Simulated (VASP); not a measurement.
# MoS2: single point with LDA

System: MoS2, a slab with vacuum.

```
Mo S
1.0
     3.18388    0.00000    0.00000
    -1.59194    2.75732    0.00000
     0.00000    0.00000   30.57252
Mo S
1 2
Direct
  0.33333 0.66667 0.29438
  0.66667 0.33333 0.34516
  0.66667 0.33333 0.24360
```

| Quantity | Value |
| --- | --- |
| Program | VASP 6.6.1 |
| Task | single point |
| Functional | LDA |
| Potentials or basis | VASP PAW LDA potentials, release 64 (Mo_sv, S) |
| Cutoff | 520 eV |
| k mesh | 12 × 12 × 1 |
| Occupations | gaussian, width 0.01 eV |
| Spin | no spin polarisation |
| Dipole correction | yes |
| Further INCAR settings | ALGO = Normal; EDIFF = 1e-07; NBANDS = 20 |

* Largest force: 0.397 eV/Å
* Band gap on the k mesh: 1.60 eV (least direct gap 1.67 eV)
* Ionisation potential of the upper face: 6.15 eV

Forces on the atoms (eV/Å):
```
Mo   0.000  0.000  0.000
S    0.000  0.000 -0.397
S    0.000  0.000  0.397
```

Levels at points of the mesh, in eV from the valence-band top:
```csv
k point,band 9,band 10,band 11,band 12,band 13,band 14,band 15,band 16,band 17,band 18
"(0.00, 0.00, 0.00)",-2.68,-1.76,-1.56,-1.56,0.00,2.74,2.74,3.03,3.03,5.53
"(0.50, 0.00, 0.00)",-4.09,-3.22,-1.84,-1.00,-0.64,2.20,2.72,3.83,4.33,6.05
```

Wall time 2.3 min on 1 thread of Intel(R) Xeon(R) Platinum 8259CL CPU @ 2.50GHz (Skylake/Cascade Lake), on a shared host, peak memory 0.33 GiB.
